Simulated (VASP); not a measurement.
BaTiO3, 5 atoms in the cell. It takes space group P4mm (No. 99, tetragonal). Conventional cell: a = 4.025 Å, b = 4.025 Å, c = 4.140 Å, α = 90.00°, β = 90.00°, γ = 90.00°. Within 3.7 Å of Ba (site symmetry 4mm) lie 12 O at 2.82 to 2.95 Å and 8 Ti at 3.48 to 3.55 Å. Ti (site symmetry 4mm) has 6 O at 1.86 to 2.28 Å within 2.5 Å. O (site symmetry 2mm) has 2 Ti at 2.02 Å within 2.7 Å. Within 2.5 Å of O (site symmetry 4mm) lie 2 Ti at 1.86 to 2.28 Å. 

* Program: VASP 6.6.1
* Task: relaxation of cell and atoms
* Functional: PBE
* Potentials or basis: VASP PAW PBE potentials, release 64 (Ba_sv, Ti_sv, O)
* Cutoff: 600 eV
* k mesh: 8 × 8 × 8
* Occupations: gaussian, width 0.02 eV
* Spin: no spin polarisation
* Hubbard terms: Ti d U = 4.0 eV
* Target pressure: -1 GPa
* Dipole correction: no
* Further INCAR settings: ALGO = Normal; EDIFF = 1e-06; IBRION = 2; EDIFFG = -0.008; NSW = 70; ISIF = 3

Potentials or basis: VASP PAW PBE potentials, release 64 (Ba_sv, Ti_sv, O).

Command:

```sh
$ cat potpaw_PBE.64/Ba_sv/POTCAR potpaw_PBE.64/Ti_sv/POTCAR potpaw_PBE.64/O/POTCAR > POTCAR
$ mpirun -np 1 vasp_std > vasp.out
```

Hardware: 1 thread of Intel(R) Xeon(R) 6975P-C (Granite Rapids), with other jobs on the host.

**Question.** Estimate the wall time of this run.

**Answer.** It took 12 min on 1 thread of Intel(R) Xeon(R) 6975P-C (Granite Rapids), with other jobs on the host, peak memory 0.3 GiB. Counts: scf iterations 165, k points 75, ion steps 25.
